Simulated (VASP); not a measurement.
# C in VASP: single point with PBEsol

Aim: the single point of C with PBEsol.

Program: VASP 6.6.1. These are calculated values, not measurements. Logs are shortened: lines on timing, memory, paths and dates and some standing lists are left out, and cuts for length are marked.

## 1. The cell of the first run

The cell holds a disordered packing, 64 atoms: a = 7.605 Å, b = 7.605 Å, c = 7.605 Å, α = 90.00°, β = 90.00°, γ = 90.00°.

## 2. Single point, PBEsol

INCAR reads:

```
PREC = Accurate
ENCUT = 520
EDIFF = 1E-6
ISMEAR = -1
SIGMA = 0.05
LREAL = Auto
LASPH = True
NELM = 120
ALGO = Normal
ISIF = 2
LWAVE = False
LCHARG = False
GGA = PS
NBANDS = 166
GGA_COMPAT = False
```

KPOINTS reads:

```
regular mesh
0
Gamma
  1 1 1
```

POSCAR reads:

```
C
1.0
    7.6051380000      0.0000000000      0.0000000000
    0.0000000000      7.6051380000      0.0000000000
    0.0000000000      0.0000000000      7.6051380000
C
64
Direct
    0.3357100000      0.8099680000      0.1340380000
    0.9930820000      0.9913790000      0.5197230000
    0.8422260000      0.7282980000      0.1642790000
    0.1318260000      0.4990590000      0.8364690000
    0.6936500000      0.9051550000      0.7796180000
    0.4760530000      0.1337780000      0.9408320000
    0.7381070000      0.2830800000      0.3007830000
    0.3236990000      0.4692930000      0.5036010000
    0.2881530000      0.9308330000      0.6524840000
    0.8552090000      0.8344310000      0.8392250000
    0.0797010000      0.4564560000      0.2915630000
    0.0645980000      0.6550920000      0.4680450000
    0.8050540000      0.2301620000      0.1193160000
    0.9390240000      0.0167630000      0.3479420000
    0.6633380000      0.1891780000      0.4353260000
    0.6200470000      0.8994980000      0.6137820000
    0.1407540000      0.2821160000      0.2291710000
    0.2640380000      0.1951490000      0.3550810000
    0.1618610000      0.8635750000      0.0659950000
    0.2533460000      0.7644180000      0.7136750000
    0.6840300000      0.1504150000      0.9582970000
    0.3363870000      0.2012340000      0.8069950000
    0.6422240000      0.6920620000      0.1373880000
    0.6471070000      0.5409430000      0.4088180000
    0.5781060000      0.5262600000      0.0117970000
    0.4465550000      0.5380310000      0.6295800000
    0.3616430000      0.6901740000      0.2757740000
    0.9139120000      0.7096720000      0.7109640000
    0.9712150000      0.4812080000      0.4579890000
    0.9224220000      0.4143720000      0.6280960000
    0.9821520000      0.1366030000      0.1897350000
    0.9530950000      0.7980520000      0.5173160000
    0.4530440000      0.4012690000      0.1279810000
    0.4378220000      0.2059990000      0.6355670000
    0.5351760000      0.0341420000      0.3945770000
    0.1021220000      0.6575280000      0.7568630000
    0.9391220000      0.8346400000      0.0183150000
    0.8359490000      0.8450280000      0.3393760000
    0.8794330000      0.3994260000      0.0257470000
    0.6266360000      0.4808800000      0.5908410000
    0.2766800000      0.3272230000      0.0860440000
    0.5868490000      0.9746250000      0.9315630000
    0.0422580000      0.9872670000      0.0815680000
    0.4854830000      0.6657040000      0.9130670000
    0.3248530000      0.2915670000      0.4996050000
    0.7367870000      0.4448770000      0.8902060000
    0.5590360000      0.6912590000      0.3230590000
    0.5156580000      0.8158110000      0.0323180000
    0.9125410000      0.5298050000      0.1811150000
    0.0338020000      0.1044140000      0.6737860000
    0.6423830000      0.8609520000      0.4091640000
    0.7968490000      0.5358290000      0.7107630000
    0.2262760000      0.5873930000      0.3741520000
    0.6237670000      0.2734880000      0.6157250000
    0.8016510000      0.4661420000      0.3353630000
    0.4068950000      0.6581930000      0.7530910000
    0.9297310000      0.2571100000      0.7374910000
    0.0216500000      0.3514860000      0.8913850000
    0.2231370000      0.3439770000      0.9010260000
    0.4189510000      0.1931910000      0.1114790000
    0.1979810000      0.0751610000      0.7328720000
    0.7352610000      0.2543380000      0.7972640000
    0.4578320000      0.0070770000      0.5845720000
    0.3943800000      0.0962750000      0.2735420000
```

Potentials or basis: VASP PAW PBE potentials, release 64 (C).

The run is started by

```sh
> cat potpaw_PBE.64/C/POTCAR > POTCAR
> mpirun -np 1 vasp_gam > vasp.out
```

OUTCAR:

```text
PREC = Accurate
   ENCUT = 520
   EDIFF = 1E-6
   ISMEAR = -1
   LREAL = Auto
   LASPH = True
   NELM = 120
   ISIF = 2
   GGA = PS

 ion  position               nearest neighbor table
   1  0.336  0.810  0.134-  27 1.43  19 1.48  48 1.57
   2  0.993  0.991  0.520-  14 1.38  50 1.49  32 1.50
   3  0.842  0.728  0.164-  37 1.56  23 1.56  38 1.60  49 1.61
   4  0.132  0.499  0.836-  36 1.37  59 1.45  58 1.46
   5  0.694  0.905  0.780-  16 1.38  10 1.42  42 1.51
   6  0.476  0.134  0.941-  60 1.44  42 1.48  22 1.56  21 1.59
   7  0.738  0.283  0.301-  15 1.37  55 1.50  13 1.53
   8  0.324  0.469  0.504-  45 1.35  26 1.44  53 1.52
   9  0.288  0.931  0.652-  20 1.37  61 1.43  63 1.51
  10  0.855  0.834  0.839-   5 1.42  28 1.43  37 1.50
  11  0.080  0.456  0.292-  17 1.48  29 1.52  53 1.62  49 1.62  12 2.02
  12  0.065  0.655  0.468-  32 1.43  29 1.50  53 1.51  11 2.02
  13  0.805  0.230  0.119-   7 1.53  39 1.58  31 1.61  21 1.65
  14  0.939  0.017  0.348-   2 1.38  38 1.52  31 1.54
  15  0.663  0.189  0.435-   7 1.37  54 1.54  35 1.56
  16  0.620  0.899  0.614-   5 1.38  63 1.50  51 1.59  35 2.06
  17  0.141  0.282  0.229-  11 1.48  18 1.49  41 1.54  31 1.66
  18  0.264  0.195  0.355-  64 1.39  45 1.40  17 1.49
  19  0.162  0.864  0.066-  43 1.31   1 1.48  37 1.75
  20  0.253  0.764  0.714-   9 1.37  36 1.45  56 1.45
  21  0.684  0.150  0.958-  62 1.51  42 1.54   6 1.59  13 1.65
  22  0.336  0.201  0.807-  34 1.52  61 1.53   6 1.56  59 1.56
  23  0.642  0.692  0.137-  47 1.55   3 1.56  48 1.57  25 1.66
  24  0.647  0.541  0.409-  55 1.42  40 1.47  47 1.48
  25  0.578  0.526  0.012-  44 1.48  33 1.61  46 1.64  23 1.66
  26  0.447  0.538  0.630-  56 1.34   8 1.44  40 1.47
  27  0.362  0.690  0.276-   1 1.43  53 1.49  47 1.54
  28  0.914  0.710  0.711-  10 1.43  36 1.53  52 1.59  32 1.65
  29  0.971  0.481  0.458-  30 1.44  12 1.50  11 1.52  55 1.60
  30  0.922  0.414  0.628-  29 1.44  57 1.46  52 1.47
  31  0.982  0.137  0.190-  43 1.47  14 1.54  13 1.61  17 1.66
  32  0.953  0.798  0.517-  12 1.43   2 1.50  28 1.65  38 1.66
  33  0.453  0.401  0.128-  41 1.49  60 1.61  25 1.61
  34  0.438  0.206  0.636-  45 1.49  54 1.51  22 1.52  63 1.57
  35  0.535  0.034  0.395-  64 1.49  51 1.55  15 1.56  63 1.57  16 2.06
  36  0.102  0.658  0.757-   4 1.37  20 1.45  28 1.53
  37  0.939  0.835  0.018-  43 1.48  10 1.50   3 1.56  19 1.75
  38  0.836  0.845  0.339-  14 1.52  51 1.57   3 1.60  32 1.66
  39  0.879  0.399  0.026-  58 1.53  46 1.54  49 1.56  13 1.58
  40  0.627  0.481  0.591-  24 1.47  26 1.47  54 1.59  52 1.64
  41  0.277  0.327  0.086-  59 1.47  33 1.49  60 1.50  17 1.54
  42  0.587  0.975  0.932-   6 1.48   5 1.51  48 1.53  21 1.54
  43  0.042  0.987  0.082-  19 1.31  31 1.47  37 1.48
  44  0.485  0.666  0.913-  56 1.36  48 1.48  25 1.48
  45  0.325  0.292  0.500-   8 1.35  18 1.40  34 1.49
  46  0.737  0.445  0.890-  39 1.54  52 1.60  62 1.61  25 1.64
  47  0.559  0.691  0.323-  24 1.48  27 1.54  23 1.55  51 1.58
  48  0.516  0.816  0.032-  44 1.48  42 1.53  23 1.57   1 1.57
  49  0.913  0.530  0.181-  55 1.52  39 1.56   3 1.61  11 1.62
  50  0.034  0.104  0.674-  61 1.35   2 1.49  57 1.49
  51  0.642  0.861  0.409-  35 1.55  38 1.57  47 1.58  16 1.59
  52  0.797  0.536  0.711-  30 1.47  28 1.59  46 1.60  40 1.64
  53  0.226  0.587  0.374-  27 1.49  12 1.51   8 1.52  11 1.62
  54  0.624  0.273  0.616-  34 1.51  15 1.54  40 1.59  62 1.63
  55  0.802  0.466  0.335-  24 1.42   7 1.50  49 1.52  29 1.60
  56  0.407  0.658  0.753-  26 1.34  44 1.36  20 1.45
  57  0.930  0.257  0.737-  30 1.46  50 1.49  58 1.54  62 1.55
  58  0.022  0.351  0.891-   4 1.46  39 1.53  59 1.54  57 1.54
  59  0.223  0.344  0.901-   4 1.45  41 1.47  58 1.54  22 1.56
  60  0.419  0.193  0.111-   6 1.44  64 1.45  41 1.50  33 1.61
  61  0.198  0.075  0.733-  50 1.35   9 1.43  22 1.53
  62  0.735  0.254  0.797-  21 1.51  57 1.55  46 1.61  54 1.63
  63  0.458  0.007  0.585-  16 1.50   9 1.51  34 1.57  35 1.57
  64  0.394  0.096  0.274-  18 1.39  60 1.45  35 1.49

  LATTYP: Found a simple cubic cell.
 ALAT       =     7.6051380000

  Lattice vectors:

 A1 = (   7.6051380000,   0.0000000000,   0.0000000000)
 A2 = (   0.0000000000,   7.6051380000,   0.0000000000)
 A3 = (   0.0000000000,   0.0000000000,   7.6051380000)

Analysis of symmetry for initial positions (statically):
=====================================================================
 Subroutine PRICEL returns:
 Original cell was already a primitive cell.

 Routine SETGRP: Setting up the symmetry group for a
 simple cubic supercell.

 Subroutine GETGRP returns: Found  1 space group operations
[... 174 lines left out ...]
Automatic generation of k-mesh.
 Grid dimensions read from file:
 generate k-points for:    1    1    1

 Generating k-lattice:

  Cartesian coordinates                     Fractional coordinates (reciprocal lattice)
     0.131490053  0.000000000  0.000000000     1.000000000  0.000000000  0.000000000
     0.000000000  0.131490053  0.000000000     0.000000000  1.000000000  0.000000000
     0.000000000  0.000000000  0.131490053     0.000000000  0.000000000  1.000000000

  Length of vectors
     0.131490053  0.131490053  0.131490053

  Shift w.r.t. Gamma in fractional coordinates (k-lattice)
     0.000000000  0.000000000  0.000000000

 Subroutine IBZKPT returns following result:
 ===========================================

 Found      1 irreducible k-points:

 Following reciprocal coordinates:
            Coordinates               Weight
  0.000000  0.000000  0.000000      1.000000
   k-points           NKPTS =      1   k-points in BZ     NKDIM =      1   number of bands    NBANDS=    166
   number of dos      NEDOS =    301   number of ions     NIONS =     64
   total plane-waves  NPLWV = 216000
   dimension x,y,z NGX =    60 NGY =   60 NGZ =   60
   dimension x,y,z NGXF=   120 NGYF=  120 NGZF=  120
   ions per type =              64
   NGX,Y,Z   is equivalent  to a cutoff of  13.12, 13.12, 13.12 a.u.
   NGXF,Y,Z  is equivalent  to a cutoff of  26.23, 26.23, 26.23 a.u.
 SYSTEM =  unknown system
   PREC   = accura    normal or accurate (medium, high low for compatibility)
   ISTART =      0    job   : 0-new  1-cont  2-samecut
   ICHARG =      2    charge: 1-file 2-atom 10-const
   ISPIN  =      1    spin polarized calculation?
   LNONCOLLINEAR =      F non collinear calculations
   LSORBIT =      F    spin-orbit coupling
   LASPH  =      T    aspherical Exc in radial PAW
   ENCUT  =  520.0 eV  38.22 Ry    6.18 a.u.  14.14 14.14 14.14*2*pi/ulx,y,z
   NELM   =    120;   NELMIN=  2; NELMDL= -5     # of ELM steps
   EDIFF  = 0.1E-05   stopping-criterion for ELM
   LREAL  =      T    real-space projection
   EDIFFG = 0.1E-04   stopping-criterion for IOM
   NSW    =      0    number of steps for IOM
[... 5 lines left out ...]
   TEBEG  =    0.0;   TEEND  =   0.0 temperature during run
   PSTRESS=    0.0 pullay stress
   NELECT =     256.0000    total number of electrons
   NUPDOWN=      -1.0000    fix difference up-down
   EMIN   =  10.00;   EMAX   =-10.00  energy-range for DOS
   EFERMI =   0.00;   METHOD = LEGACY
   ISMEAR =    -1;   SIGMA  =   0.05  broadening in eV -4-tet -1-fermi 0-gaus
   EFERMI_NEDOS =   21; number of points for ismear=-14 and -15
   IALGO  =     38    algorithm
   IMIX   =      4    mixing-type and parameters
     AMIX     =   0.40;   BMIX     =  1.00
     AMIX_MAG =   1.60;   BMIX_MAG =  1.00
  volume/ion in A,a.u.               =       6.87        46.38
  Fermi-wavevector in a.u.,A,eV,Ry     =   1.366830  2.582933 25.418721  1.868223
  Thomas-Fermi vector in A             =   2.492936
   LORBIT       =      0    0 simple, 1 ext, 2 COOP (PROOUT), +10 PAW based schemes
   GGA     = PS    functional components
   LHFCALC =     F    Hartree Fock is set to
   AEXX    =    0.0000 exact exchange contribution
   IVDW    =     0    specifies the selected vdW correction
   LEPSILON=     F    determine dielectric tensor
   LRPA    =     F    only Hartree local field effects (RPA)
 non-spin polarized calculation
  energy-cutoff  :      520.00
  volume of cell :      439.87
 maximum number of plane-waves:      5877
 NGX is ok and might be reduce to    60

 number of electron     256.0000000 magnetization

 Free energy of the ion-electron system (eV)
  ---------------------------------------------------
  ext. energy  EPLUGINS =         0.00000000
  ---------------------------------------------------
  free energy    TOTEN  =      -565.67610583 eV

  energy without entropy =     -565.62721302  energy(sigma->0) =     -565.65165942

 E-fermi :   7.7276     XC(G=0): -12.1862

 val. band max:        7.5926820908   @ k =   0.0000   0.0000   0.0000
 cond. band min:       7.8669640679   @ k =   0.0000   0.0000   0.0000
 fundamental gap:      0.2742819771
 Fermi energy:         7.7276420522

 k-point     1 :       0.0000    0.0000    0.0000
  band No.  band energies     occupation
      1     -13.8380      2.00000
      2     -12.6522      2.00000
      3     -12.4701      2.00000
      4     -12.1681      2.00000
      5     -11.9738      2.00000
      6     -11.6851      2.00000
[... 132 lines left out ...]
    139      10.6399      0.00000
    140      10.8197      0.00000
 [bands above 140 left out]

------------------------ aborting loop because EDIFF is reached ----------------------------------------

  FORCE on cell =-STRESS in cart. coord.  units (eV):
  Direction    XX          YY          ZZ          XY          YZ          ZX
  --------------------------------------------------------------------------------------
  -------------------------------------------------------------------------------------
  Total       -0.9034297     14.1057851      7.0427132    -19.1776072      5.0869218     -5.9668255
  in kB       -3.2906649     51.3791068     25.6524757    -69.8527815     18.5286744    -21.7336476
  external PRESSURE =      24.5803059 kB  Pullay stress =       0.0000000 kB

 VOLUME and BASIS-vectors are now :
 -----------------------------------------------------------------------------
  energy-cutoff  :      520.00
  volume of cell :      439.87
      direct lattice vectors                 reciprocal lattice vectors
     7.605138000  0.000000000  0.000000000     0.131490053  0.000000000  0.000000000
     0.000000000  7.605138000  0.000000000     0.000000000  0.131490053  0.000000000
     0.000000000  0.000000000  7.605138000     0.000000000  0.000000000  0.131490053

 POSITION                                       TOTAL-FORCE (eV/Angst)
 -----------------------------------------------------------------------------------
      2.55312      6.15992      1.01938        -0.020093     -0.039302      0.000782
      7.55253      7.53957      3.95257         0.000686      0.036912      0.049174
      6.40524      5.53881      1.24936         0.023629      0.002153      0.002026
      1.00255      3.79541      6.36146        -0.002300      0.023796     -0.078992
      5.27530      6.88383      5.92910         0.013629     -0.015671      0.050256
      3.62045      1.01740      7.15516        -0.027666      0.011260     -0.020470
[... 56 lines left out ...]
      3.48188      0.05382      4.44575         0.020225     -0.001314     -0.017006
      2.99931      0.73218      2.08032         0.064879     -0.000999     -0.010618
 -----------------------------------------------------------------------------------
    total drift:                                0.039971      0.027141      0.011118

  FREE ENERGIE OF THE ION-ELECTRON SYSTEM (eV)
  ---------------------------------------------------
  free  energy   TOTEN  =      -565.6761058253 eV

  energy  without entropy=     -565.6272130241  energy(sigma->0) =     -565.65165942
```

Wall time 3.1 min (1 thread of Intel Xeon (Emerald Rapids), shared host); peak memory 0.46 GiB.

Results:

| Quantity | Value |
| --- | --- |
| Free energy | -565.6761 eV |
| Pressure | 2.5 GPa |
| Largest force | 0.133 eV/Å |

Forces in eV/Å, atoms in the order of the input:
```
C   -0.020 -0.039  0.001
C    0.001  0.037  0.049
C    0.024  0.002  0.002
C   -0.002  0.024 -0.079
C    0.014 -0.016  0.050
C   -0.028  0.011 -0.020
C    0.012 -0.009 -0.028
C   -0.048  0.009 -0.010
C    0.006 -0.003 -0.023
C   -0.009  0.017  0.052
C    0.017  0.003 -0.045
C    0.123  0.019  0.047
C   -0.004 -0.023 -0.025
C   -0.016  0.049 -0.032
C   -0.014 -0.004 -0.020
C   -0.020 -0.008 -0.051
C   -0.043 -0.003 -0.017
C   -0.061 -0.004  0.020
C    0.064 -0.045 -0.007
C   -0.026 -0.004  0.012
C    0.037  0.012  0.034
C    0.016  0.030  0.015
C    0.023 -0.006 -0.031
C   -0.058  0.059  0.007
C    0.015 -0.036  0.010
C   -0.016  0.023  0.006
C    0.005  0.009  0.018
C   -0.022 -0.031 -0.055
C   -0.014 -0.061  0.040
C    0.059 -0.023  0.007
C   -0.004  0.022 -0.008
C   -0.078  0.043  0.003
C    0.036  0.072  0.040
C    0.004  0.009  0.006
C    0.016 -0.029  0.013
C    0.001  0.035 -0.082
C   -0.048 -0.035 -0.030
C    0.003 -0.016 -0.009
C    0.008  0.008  0.030
C    0.035  0.021  0.036
C   -0.058  0.023 -0.003
C   -0.004 -0.048  0.002
C   -0.011  0.066  0.007
C    0.012  0.017  0.011
C   -0.022 -0.022  0.030
C   -0.031  0.026 -0.001
C   -0.012 -0.049  0.008
C    0.017  0.044  0.002
C    0.023  0.023 -0.015
C   -0.031  0.002 -0.009
C    0.037 -0.017  0.058
C   -0.034  0.061  0.021
C   -0.016  0.030 -0.044
C    0.027  0.015  0.016
C    0.058 -0.043 -0.008
C    0.007 -0.010  0.000
C    0.019 -0.062  0.037
C   -0.083 -0.057  0.025
C    0.035 -0.016 -0.031
C    0.006 -0.072 -0.013
C    0.005 -0.001  0.021
C   -0.014 -0.026 -0.013
C    0.020 -0.001 -0.017
C    0.065 -0.001 -0.011
```

Caveat: the k points lie up to 0.83 Å⁻¹ apart, too coarse for converged energies, forces and pressures; the PAW data sets were made with another functional, which shifts forces and pressure a little.
